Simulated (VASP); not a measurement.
# NaLi3S2 in VASP: further runs

The runs below take NaLi3S2 through single point, with PBE+D3(BJ).

All numbers are computed with VASP 6.6.1; they aren't measurements. Logs are shortened: lines on timing, memory, paths and dates and some standing lists are left out, and cuts for length are marked.

## Step 1: The cell of the first run

The cell holds a disordered packing, 24 atoms: a = 7.431 Å, b = 7.651 Å, c = 7.356 Å, α = 89.30°, β = 88.71°, γ = 88.82°.

## Step 2: Single point, PBE+D3(BJ)

INCAR

```
PREC = Accurate ; ENCUT = 520
EDIFF = 1E-6 ; ISMEAR = -1
SIGMA = 0.062 ; LREAL = Auto
LASPH = T ; NELM = 80
ALGO = Normal ; ISIF = 2
LWAVE = F ; LCHARG = F
GGA = PE ; IVDW = 12
ISYM = 0 ; NBANDS = 74
```

KPOINTS

```
Automatic mesh
0
Gamma
  1 1 1
  0.25 0.25 0.25
```

POSCAR

```
NaLi3S2
1.0
    7.4298500000      0.0771240000      0.0832730000
    0.0771240000      7.6507920000      0.0452550000
    0.0832730000      0.0452550000      7.3555290000
Li S Na
12 8 4
Direct
    1.0614321002      0.6893841473      0.3598362926
    0.2254848212      0.9175219781      0.5744315256
    0.3401370443      0.0588196911     -0.1256425088
    0.5290212405      0.7106151887      0.4216498805
    1.0805574107      0.3558997125      0.8276525728
    0.3018916888      0.2999865385      0.5919190425
    0.4073572204      0.6073795910      0.6763466202
    0.3037549439      0.4717208975      0.1619651945
    0.5057782318      0.0601624803      0.3571701881
    0.8874247742      0.3976176932      0.4845649155
    0.6618809677      0.1996282807      0.6695755001
    0.0751952364      1.0559102383      0.2473989361
    0.0920010728      0.6013701803      0.6316063450
    0.3361067972      0.8208810792      0.1849012363
    0.5254785280      0.9441152470      0.6637855538
    1.0137340074      0.1498242333      0.6295598906
    0.0184578360      0.3827782547      0.1531907944
    0.4827205175      0.3591108984      0.8858440842
    0.8137934974      0.8560193769      0.1608173684
    0.5650436495      0.4004044470      0.4026833171
    0.8634826330      0.8849230233      0.7801298886
    0.0789341275      0.6983499381      0.9970426453
    0.7024278098      0.5651787036      0.1127003329
    0.7143511288      0.1525960423      0.0970236273
```

Potentials or basis: VASP PAW PBE potentials, release 64 (Li_sv, S, Na_pv).

Launch:

```sh
> cat potpaw_PBE.64/Li_sv/POTCAR potpaw_PBE.64/S/POTCAR potpaw_PBE.64/Na_pv/POTCAR > POTCAR
> mpirun -np 1 vasp_std > vasp.out
```

OUTCAR:

```text
PREC = Accurate
   ENCUT = 520
   EDIFF = 1E-6
   ISMEAR = -1
   LREAL = Auto
   LASPH = T
   NELM = 80
   ISIF = 2
   GGA = PE
   IVDW = 12
   ISYM = 0
 IVDW          = 12

 ion  position               nearest neighbor table
   1  0.061  0.689  0.360-  13 2.12  14 2.60  22 2.67  19 2.67
   2  0.225  0.918  0.574-  15 2.35  16 2.38  13 2.66
   3  0.340  0.059  0.874-  15 2.23  18 2.55
   4  0.529  0.711  0.422-   7 2.21  20 2.39  14 2.41  15 2.54
   5  0.081  0.356  0.828-  16 2.23  13 2.36   6 2.40  17 2.44
   6  0.302  0.300  0.592-   5 2.40  16 2.46  20 2.50   7 2.58  18 2.62
   7  0.407  0.607  0.676-   4 2.21  13 2.38  18 2.49   6 2.58
   8  0.304  0.472  0.162-  17 2.24  18 2.55  22 2.68  14 2.69
   9  0.506  0.060  0.357-  15 2.42  24 2.54  14 2.60  20 2.68
  10  0.887  0.398  0.485-  16 2.35  13 2.47  20 2.48  17 2.61
  11  0.662  0.200  0.670-  15 2.22  18 2.38  20 2.58  16 2.64
  12  0.075  0.056  0.247-  19 2.59  17 2.62  14 2.65
  13  0.092  0.601  0.632-   1 2.12   5 2.36   7 2.38  10 2.47   2 2.66
  14  0.336  0.821  0.185-   4 2.41  22 2.58   1 2.60   9 2.60  12 2.65   8 2.69
  15  0.525  0.944  0.664-  11 2.22   3 2.23   2 2.35   9 2.42   4 2.54  21 2.70
  16  0.014  0.150  0.630-   5 2.23  10 2.35   2 2.38   6 2.46  21 2.56  11 2.64
  17  0.018  0.383  0.153-   8 2.24   5 2.44  10 2.61  12 2.62  22 2.70  23 2.73
  18  0.483  0.359  0.886-  11 2.38   7 2.49   8 2.55   3 2.55   6 2.62
  19  0.814  0.856  0.161-  24 2.42  23 2.42  22 2.57  12 2.59   1 2.67
  20  0.565  0.400  0.403-   4 2.39  10 2.48   6 2.50  11 2.58  23 2.66   9 2.68
  21  0.863  0.885  0.780-  16 2.56  22 2.67  15 2.70
  22  0.079  0.698  0.997-  19 2.57  14 2.58  21 2.67   1 2.67   8 2.68  17 2.70
  23  0.702  0.565  0.113-  19 2.42  20 2.66  17 2.73
  24  0.714  0.153  0.097-  19 2.42   9 2.54

IMPORTANT INFORMATION: All symmetrisations will be switched off!
NOSYMM: (Re-)initialisation of all symmetry stuff for point group C_1.

----------------------------------------------------------------------------------------

                                     Primitive cell

  volume of cell :     418.0080

  direct lattice vectors                    reciprocal lattice vectors
     7.429850000  0.077124000  0.083273000     0.134623202 -0.001348107 -0.001515794
     0.077124000  7.650792000  0.045255000    -0.001348107  0.130723679 -0.000789017
     0.083273000  0.045255000  7.355529000    -0.001515794 -0.000789017  0.135974167

  length of vectors
     7.430716892  7.651314551  7.356139563     0.134638484  0.130733011  0.135984905

  position of ions in fractional coordinates (direct lattice)
     0.061432100  0.689384147  0.359836293
     0.225484821  0.917521978  0.574431526
     0.340137044  0.058819691  0.874357491
     0.529021241  0.710615189  0.421649880
     0.080557411  0.355899712  0.827652573
     0.301891689  0.299986539  0.591919043
[... 16 lines left out ...]
     0.702427810  0.565178704  0.112700333
     0.714351129  0.152596042  0.097023627

  ion indices of the primitive-cell ions
   primitive index   ion index
                 1           1
                 2           2
                 3           3
                 4           4
                 5           5
                 6           6
[... 16 lines left out ...]
                23          23
                24          24

----------------------------------------------------------------------------------------

 KPOINTS: Automatic mesh

Automatic generation of k-mesh.
 Grid dimensions read from file:
 generate k-points for:    1    1    1

 Generating k-lattice:

  Cartesian coordinates                     Fractional coordinates (reciprocal lattice)
     0.134623202 -0.001348107 -0.001515794     1.000000000  0.000000000  0.000000000
    -0.001348107  0.130723679 -0.000789017     0.000000000  1.000000000  0.000000000
    -0.001515794 -0.000789017  0.135974167     0.000000000  0.000000000  1.000000000

  Length of vectors
     0.134638484  0.130733011  0.135984905

  Shift w.r.t. Gamma in fractional coordinates (k-lattice)
     0.250000000  0.250000000  0.250000000

 Subroutine IBZKPT returns following result:
 ===========================================

 Found      1 irreducible k-points:

 Following reciprocal coordinates:
            Coordinates               Weight
  0.250000  0.250000  0.250000      2.000000
   k-points           NKPTS =      1   k-points in BZ     NKDIM =      1   number of bands    NBANDS=     74
   number of dos      NEDOS =    301   number of ions     NIONS =     24
   total plane-waves  NPLWV = 188160
   dimension x,y,z NGX =    56 NGY =   60 NGZ =   56
   dimension x,y,z NGXF=   112 NGYF=  120 NGZF=  112
   ions per type =              12   8   4
   NGX,Y,Z   is equivalent  to a cutoff of  12.53, 13.04, 12.66 a.u.
   NGXF,Y,Z  is equivalent  to a cutoff of  25.06, 26.07, 25.31 a.u.
 SYSTEM =  unknown system
   PREC   = accura    normal or accurate (medium, high low for compatibility)
   ISTART =      0    job   : 0-new  1-cont  2-samecut
   ICHARG =      2    charge: 1-file 2-atom 10-const
   ISPIN  =      1    spin polarized calculation?
   LNONCOLLINEAR =      F non collinear calculations
   LSORBIT =      F    spin-orbit coupling
   LASPH  =      T    aspherical Exc in radial PAW
   ENCUT  =  520.0 eV  38.22 Ry    6.18 a.u.  13.82 14.23 13.68*2*pi/ulx,y,z
   NELM   =     80;   NELMIN=  2; NELMDL= -5     # of ELM steps
   EDIFF  = 0.1E-05   stopping-criterion for ELM
   LREAL  =      T    real-space projection
   EDIFFG = 0.1E-04   stopping-criterion for IOM
   NSW    =      0    number of steps for IOM
   IBRION =     -1    ionic relax: 0-MD 1-quasi-New 2-CG
   NFREE  =      0    steps in history (QN), initial steepest desc. (CG)
   ISIF   =      2    stress and relaxation
   ISYM   =      0    0-nonsym 1-usesym 2-fastsym
   POTIM  = 0.5000    time-step for ionic-motion
   TEBEG  =    0.0;   TEEND  =   0.0 temperature during run
   PSTRESS=    0.0 pullay stress
   NELECT =     112.0000    total number of electrons
   NUPDOWN=      -1.0000    fix difference up-down
   EMIN   =  10.00;   EMAX   =-10.00  energy-range for DOS
   EFERMI =   0.00;   METHOD = LEGACY
   ISMEAR =    -1;   SIGMA  =   0.06  broadening in eV -4-tet -1-fermi 0-gaus
   EFERMI_NEDOS =   21; number of points for ismear=-14 and -15
   IALGO  =     38    algorithm
   IMIX   =      4    mixing-type and parameters
     AMIX     =   0.40;   BMIX     =  1.00
     AMIX_MAG =   1.60;   BMIX_MAG =  1.00
  volume/ion in A,a.u.               =      17.42       117.54
  Fermi-wavevector in a.u.,A,eV,Ry     =   1.055405  1.994427 15.155265  1.113881
  Thomas-Fermi vector in A             =   2.190602
   LORBIT       =      0    0 simple, 1 ext, 2 COOP (PROOUT), +10 PAW based schemes
   GGA     = PE    functional components
   LHFCALC =     F    Hartree Fock is set to
   AEXX    =    0.0000 exact exchange contribution
   IVDW    =    12    specifies the selected vdW correction
   LEPSILON=     F    determine dielectric tensor
   LRPA    =     F    only Hartree local field effects (RPA)
 non-spin polarized calculation
  energy-cutoff  :      520.00
  volume of cell :      418.01
 maximum number of plane-waves:     11255
 NGX is ok and might be reduce to    56

 number of electron     111.9999985 magnetization

 Free energy of the ion-electron system (eV)
  ---------------------------------------------------
  ext. energy  EPLUGINS =         0.00000000
  ---------------------------------------------------
  free energy    TOTEN  =       -86.68439399 eV

  energy without entropy =      -86.68439399  energy(sigma->0) =      -86.68439399

 E-fermi :   2.8915     XC(G=0):  -8.2937

 val. band max:        1.4147639433   @ k =   0.2500   0.2500   0.2500
 cond. band min:       4.8446714618   @ k =   0.2500   0.2500   0.2500
 fundamental gap:      3.4299075186
 Fermi energy:         2.8915077751

 k-point     1 :       0.2500    0.2500    0.2500
  band No.  band energies     occupation
      1     -44.1385      2.00000
      2     -43.7984      2.00000
      3     -43.7492      2.00000
      4     -43.6875      2.00000
      5     -43.6706      2.00000
      6     -43.5991      2.00000
[... 60 lines left out ...]
     67       7.0638      0.00000
     68       7.1290      0.00000
 [bands above 68 left out]

------------------------ aborting loop because EDIFF is reached ----------------------------------------

 Edisp (eV)   -6.06681

 E8    (eV) :    -2.4733

  FORCE on cell =-STRESS in cart. coord.  units (eV):
  Direction    XX          YY          ZZ          XY          YZ          ZX
  --------------------------------------------------------------------------------------
  -------------------------------------------------------------------------------------
  Total      -2.46859    -3.14266     1.21895     1.25204    -3.59208    -1.89762
  in kB      -9.46183   -12.04545     4.67210     4.79892   -13.76803    -7.27336
  external pressure =       -5.61 kB  Pullay stress =        0.00 kB

 VOLUME and BASIS-vectors are now :
 -----------------------------------------------------------------------------
  energy-cutoff  :      520.00
  volume of cell :      418.01
      direct lattice vectors                 reciprocal lattice vectors
     7.429850000  0.077124000  0.083273000     0.134623202 -0.001348107 -0.001515794
     0.077124000  7.650792000  0.045255000    -0.001348107  0.130723679 -0.000789017
     0.083273000  0.045255000  7.355529000    -0.001515794 -0.000789017  0.135974167

 POSITION                                       TOTAL-FORCE (eV/Angst)
 -----------------------------------------------------------------------------------
      0.53956      5.29536      2.68310        -0.299316      0.288316     -1.283442
      1.79392      7.06316      4.28555        -0.170972     -0.327882     -0.198222
      2.60451      0.51582      6.46235         0.071734      0.321865      0.856115
      4.02047      5.49665      3.17767         0.495590      0.522871     -0.859916
      0.69490      2.76658      6.11064        -0.065815      0.325388      0.863190
      2.31544      2.34520      4.39259         0.230335      0.299248     -0.247284
[... 16 lines left out ...]
      5.27191      4.38334      0.91304        -0.581234     -0.810379     -0.623182
      5.32737      1.22697      0.78005        -0.055585      1.394976     -0.470250
 -----------------------------------------------------------------------------------
    total drift:                                0.001703      0.005532      0.003379

  FREE ENERGIE OF THE ION-ELECTRON SYSTEM (eV)
  ---------------------------------------------------
  free  energy   TOTEN  =       -92.7512069561 eV

  energy  without entropy=      -92.7512069559  energy(sigma->0) =      -92.75120696
```

Wall time 60 s (1 thread of Intel Xeon 6975P-C (Granite Rapids), shared host); peak memory 0.41 GiB.

Results:

| Quantity | Value |
| --- | --- |
| Free energy | -92.7512 eV |
| Largest force | 1.769 eV/Å |
| Dispersion energy per atom | -0.253 eV |

Forces on the atoms (eV/Å):
```
Li  -0.299  0.288 -1.283
Li  -0.171 -0.328 -0.198
Li   0.072  0.322  0.856
Li   0.496  0.523 -0.860
Li  -0.066  0.325  0.863
Li   0.230  0.299 -0.247
Li   0.142 -0.437  0.942
Li   0.994 -0.281  0.055
Li   0.011 -0.275  0.066
Li   0.169  0.103 -0.500
Li   0.096  0.714 -0.110
Li  -0.268  0.086 -0.082
S    0.204  0.467  1.018
S   -0.376  0.817  0.754
S   -0.601 -1.393 -0.910
S    0.570 -0.565 -0.335
S   -0.068 -0.531  0.179
S   -0.608 -0.065  0.101
S    0.823  0.553  1.003
S   -0.525 -0.531  0.405
Na  -0.508 -0.456 -0.150
Na   0.319 -0.220 -0.473
Na  -0.581 -0.810 -0.623
Na  -0.056  1.395 -0.470
```

Levels at points of the mesh, in eV from the Fermi level:
```
           k point  band 53  band 54  band 55  band 56  band 57  band 58  band 59  band 60
(0.25, 0.25, 0.25)    -2.06    -1.89    -1.62    -1.48     1.95     2.15     2.70     2.74
```

Caveat: the k points lie up to 0.85 Å⁻¹ apart, too coarse for converged energies, forces and pressures; the cutoff is under 1.25 times the usual one of these potentials, so pressure, stress and relaxed cells hold a basis-set (Pulay) error; the atoms stand as in a frame of molecular dynamics.

## Step 3: Single point, PBE+D3(BJ)

INCAR

```
SYSTEM = NaLi3S2
PREC = Accurate
ENCUT = 520
EDIFF = 1E-6
ISMEAR = -1
SIGMA = 0.05
LREAL = Auto
LASPH = .True.
NELM = 100
ALGO = Normal
ISIF = 2
LWAVE = .False.
LCHARG = .True.
GGA = PE
IVDW = 12
LELF = .True.
LVHAR = .True.
NBANDS = 74
ISYM = 0
```

KPOINTS is that of step 2.

POSCAR

```
NaLi3S2
1.0
    7.4298500000      0.0771240000      0.0832730000
    0.0771240000      7.6507920000      0.0452550000
    0.0832730000      0.0452550000      7.3555290000
Li S Na
12 8 4
Direct
    0.0610705895      0.7209813064      0.3456188481
    0.2222515187      0.8805166679      0.5544844793
    0.3966384314      0.0475679783      0.9287802467
    0.5924828818      0.7141895528      0.3739616178
    0.0622907715      0.3588992710      0.8230298425
    0.2929225297      0.2965978329      0.5766062410
    0.4178607873      0.6146711026      0.7311269574
    0.3550336252      0.4484939753      0.1782182750
    0.5397600381     -0.0061661542      0.3529888349
    0.9066578372      0.4313409238      0.4275158929
    0.6694439298      0.2408731836      0.6587599178
    0.0390438219      0.0764569359      0.2423305849
    0.0912008384      0.6251219852      0.6442369457
    0.3315971843      0.8380580761      0.1947602395
    0.5268714906      0.9154966136      0.6438713016
    0.0325250953      0.1478533336      0.6271225951
    0.0119599662      0.3758270529      0.1521376647
    0.4707235625      0.3424567554      0.8956913305
    0.8259089626      0.8603404715      0.2028195899
    0.5478032597      0.4116916702      0.4146919511
    0.8457289180      0.8980077509      0.7877469146
    0.1013360950      0.7132450131      0.9704190598
    0.6920549636      0.5426429025      0.0638819047
    0.7045956135      0.2021928477      0.1060290799
```

Potentials or basis: VASP PAW PBE potentials, release 64 (Li_sv, S, Na_pv).

Launch:

```sh
> cat potpaw_PBE.64/Li_sv/POTCAR potpaw_PBE.64/S/POTCAR potpaw_PBE.64/Na_pv/POTCAR > POTCAR
> mpirun -np 1 vasp_std > vasp.out
```

It took 47 s on 1 thread of Intel Xeon 6975P-C (Granite Rapids), shared host; peak memory 0.43 GiB.

It converged, with:

```yaml
Free_energy: -93.7006 eV
Largest_force: 1.063 eV/Å
Dispersion_energy_per_atom: -0.253 eV
```

Forces on the atoms (eV/Å):
```
Li   0.056 -0.281 -0.330
Li   0.413  0.724  0.156
Li  -0.256 -0.395 -0.257
Li  -0.157 -0.246  0.432
Li   0.118  0.319  0.627
Li   0.303  0.200 -0.010
Li   0.074 -0.049 -0.473
Li  -0.775 -0.059 -0.027
Li   0.075  0.638 -0.168
Li  -0.189 -0.336  0.869
Li  -0.016 -0.292 -0.211
Li   0.412  0.057  0.397
S   -0.281 -0.502 -0.357
S   -0.160  0.260  0.065
S   -0.281 -0.255  0.708
S   -0.447 -0.396 -0.574
S    0.669  0.290 -0.774
S   -0.342  0.250 -0.263
S   -0.522  0.222 -0.542
S    0.565 -0.283 -0.161
Na  -0.122 -0.141 -0.203
Na   0.065 -0.098  0.715
Na   0.392  0.836  0.006
Na   0.404 -0.462  0.377
```

Levels at points of the mesh, in eV from the Fermi level:
| k point | band 53 | band 54 | band 55 | band 56 | band 57 | band 58 | band 59 | band 60 |
| --- | --- | --- | --- | --- | --- | --- | --- | --- |
| (0.25, 0.25, 0.25) | -1.61 | -1.55 | -1.41 | -1.26 | 2.45 | 2.92 | 3.07 | 3.23 |

Caveat: the k points lie up to 0.85 Å⁻¹ apart, too coarse for converged energies, forces and pressures; the cutoff is under 1.25 times the usual one of these potentials, so pressure, stress and relaxed cells hold a basis-set (Pulay) error; the atoms stand as in a frame of molecular dynamics.

(Continued in part 2 of 2.)
